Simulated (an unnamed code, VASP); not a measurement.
# One calculation of CuI, two programs

Contents of POSCAR:

```
CuI
1.0
    0.0000000000      3.0120291112      3.0120291112
    3.0120291112      0.0000000000      3.0120291112
    3.0120291112      3.0120291112      0.0000000000
Cu I
1 1
Direct
    0.0000000000      0.0000000000      0.0000000000
    0.2500000000      0.2500000000      0.2500000000
```

INCAR.step1

```
ALGO = Normal
EDIFF = 1E-5
ENCUT = 660
GGA = PE
GGA_COMPAT = F
ISMEAR = 0
LASPH = T
LCHARG = F
LREAL = F
LWAVE = T
NBANDS = 16
NELM = 120
PREC = Accurate
SIGMA = 0.5
```

INCAR.step2

```
ALGO = Normal
EDIFF = 1E-6
ENCUT = 660
GGA_COMPAT = F
ISIF = 2
ISMEAR = 0
ISTART = 1
LASPH = T
LCHARG = F
LMIXTAU = T
LREAL = F
LWAVE = F
METAGGA = R2SCAN
NBANDS = 16
NELM = 120
PREC = Accurate
SIGMA = 0.5
```

The input KPOINTS:

```
k-points
0
Gamma
  6 6 6
```

Input for the unnamed code:

```yaml
crystal:
  lattice:
    - [0.0, 3.0120291112, 3.0120291112]
    - [3.0120291112, 0.0, 3.0120291112]
    - [3.0120291112, 3.0120291112, 0.0]
  atoms:
    - { symbol: Cu, position: [0.0, 0.0, 0.0] }
    - { symbol: I, position: [0.25, 0.25, 0.25] }
kpoints:
  mp_grid: { grid: [6, 6, 6] }
hamiltonian:
  xc: r2scan
scf:
  occupations: { method: gaussian, width: 0.5 }
  n_extra_bands: 4
output:
  forces: true
  stress: true
  eigenvalues: true
```

Alike in both runs: task single point; functional r2SCAN; k mesh 6 × 6 × 6; occupations gaussian, width 0.5 eV; no spin polarisation.

```csv
,VASP,unnamed code
version,VASP 6.6.1,unnamed code
potentials or method,"VASP PAW PBE potentials, release 64 (Cu, I)",plane waves
plane-wave cutoff (eV),660,500
valence electrons in the cell,18,36
```

The unnamed code gave:

* pressure (GPa): 0.0

Task: What did VASP give for the same quantities?

Result: Pressure (GPa): -0.1.

VASP's potentials were made for PBE, not for r2SCAN. The functional is the same, so the differences come from potentials, cutoffs and numerics. VASP's potentials hold 18 valence electrons a cell and the unnamed code's 36, so a difference there can come from the potentials and not from the codes.

Spin-orbit coupling is off throughout.

Run times:

- unnamed code: 3.4 s of wall time on 4 threads of an Arm Neoverse N1, started by `dft run input.yaml --threads 4 --pin off --max-ram 3686MiB --backend cpu --events-out ev --progress --plain --runs-dir out`.

Each run was timed once on a shared host, so it is rough. A run may also have computed things that aren't shown. The unnamed code was a development build. These times show the scale of the cost.
